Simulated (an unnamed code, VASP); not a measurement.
**One calculation of Al, two programs**

INCAR

```
PREC     = Accurate       # precision mode
ENCUT    = 520            # plane-wave cutoff, eV
EDIFF    = 1E-7           # SCF threshold, eV
ISMEAR   = 0              # smearing method
SIGMA    = 0.15           # smearing width, eV
LREAL    = F              # projectors in reciprocal space
LASPH    = T              # aspherical terms in the spheres
NELM     = 100            # most SCF steps
ALGO     = Fast           # electronic algorithm
ISIF     = 2              # what is computed and relaxed
LWAVE    = F              # write WAVECAR
LCHARG   = F              # write CHGCAR
GGA      = PE             # functional
IVDW     = 12             # dispersion correction
NBANDS   = 14             # bands
```

KPOINTS

```
regular mesh
0
Gamma
  18 18 4
```

The input POSCAR:

```
Al
1.0
    2.8144222649      0.0000000000      0.0000000000
   -1.4072111325      2.4373611784      0.0000000000
    0.0000000000      0.0000000000      9.2410470711
Al
4
Direct
   -0.2156748145      0.0000000000      0.0000000000
    0.3333333333      0.6666666667      0.2500000000
    0.2156748145      0.0000000000      0.5000000000
    0.6666666667      0.3333333333      0.7500000000
```

Input for the unnamed code:

```yaml
crystal:
  lattice:
    - [2.8144222649, 0.0, 0.0]
    - [-1.4072111325, 2.4373611784, 0.0]
    - [0.0, 0.0, 9.2410470711]
  atoms:
    - { symbol: Al, position: [-0.2156748145, 0.0, 0.0] }
    - { symbol: Al, position: [0.3333333333, 0.6666666667, 0.25] }
    - { symbol: Al, position: [0.2156748145, 0.0, 0.5] }
    - { symbol: Al, position: [0.6666666667, 0.3333333333, 0.75] }
basis:
  ecutwfc: 420
kpoints:
  mp_grid: { grid: [18, 18, 4] }
hamiltonian:
  xc: pbe
  pseudopotentials: { kind: paw, paw: { folder: soft_1 } }
  dispersion: d3bj
scf:
  occupations: { method: gaussian, width: 0.15 }
output:
  forces: true
  stress: true
  eigenvalues: true
  write_density: true
  write_potential: true
  elf: true
  volumetric_format: npy
```

Change from the starting cell: mode 4 frozen in at -0.607 Å, equal normal strain along x and y +0.0000.

Alike in both runs: task single point; functional PBE; dispersion D3(BJ); k mesh 18 × 18 × 4; occupations gaussian, width 0.15 eV; no spin polarisation.

|  | VASP | unnamed code |
| --- | --- | --- |
| version | VASP 6.6.1 | unnamed code |
| potentials or method | VASP PAW PBE potentials, release 64 (Al) | scalar-relativistic, plane waves, PAW |
| plane-wave cutoff (eV) | 520 | 420 |
| valence electrons in the cell | 12 | 12 |

|  | VASP | unnamed code | unnamed code less VASP |
| --- | --- | --- | --- |
| gap on the k mesh at the Fermi level (eV) | none | none | - |
| pressure (GPa) | 3.0 | 3.0 | 0.00 |
| traceless stress, the component that is largest in VASP (GPa) | 4.89 | 4.88 | -0.004 |
| rms of the force components (eV/Å) | 0.284 | 0.284 | +0.0001 |

Atom by atom the forces differ by 0.000 eV/Å (rms over components). A gap of «none» marks a metal or a gap that the smearing closes.

Run times:

|  | unnamed code | VASP |
| --- | --- | --- |
| wall time | 30 s | not given |
| run on | 2 threads | 1 core |
| processor | Arm Neoverse N1 | Intel Xeon Platinum 8259CL (Skylake/Cascade Lake) |
| launch command | `dft run input.yaml --threads 2 --pin off --max-ram 4096MiB --backend cpu --events-out ev --progress --plain --runs-dir out` | `mpirun -np 1 vasp_std > vasp.out` |

Each run was timed once on a shared host, so it is rough. A time includes anything else that the run computed. The unnamed code was a development build.
